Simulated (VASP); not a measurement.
A run of VASP 6.6.1 is set up as follows.

The input INCAR:

```
ALGO = Normal
DIPOL = 0.5 0.5 0.389
EDIFF = 1E-6
ENCUT = 400
GGA = PE
GGA_COMPAT = F
IDIPOL = 3
ISIF = 2
ISMEAR = 0
IVDW = 13
LASPH = T
LCHARG = F
LDIPOL = T
LREAL = F
LWAVE = F
NBANDS = 16
NELM = 120
NELMDL = -8
PREC = Accurate
SIGMA = 0.1
```

Contents of KPOINTS:

```
k-points
0
Gamma
  9 9 1
```

File POSCAR:

```
Si
1.0
    3.8475254764      0.0000000000      0.0000000000
   -1.9237627382      3.3320548043      0.0000000000
    0.0000000000      0.0000000000     18.4415958250
Si
4
Direct
    0.3333333333      0.6666666667      0.2695427207
    0.6666666667      0.3333333333      0.2440135899
    0.0000000000      1.3333333333      0.5336629172
    0.3333333333      1.0000000000      0.5081337863
```

Potentials or basis: VASP PAW PBE potentials, release 64 (Si).

The run is started by

```bash
$ cat potpaw_PBE.64/Si/POTCAR > POTCAR
$ mpirun -np 1 vasp_std > vasp.out
```

(1) What does it give for the band gap on the k mesh?

(2) Predict the dispersion energy per atom.

Answers

(1) 0.19 eV.

(2) -0.250 eV.

The PBE+D4 single point behind this (4 atoms in its input) needed 3.5 min of wall time on one MPI rank of Intel Xeon 8481C. The host was shared, so the time is rough.
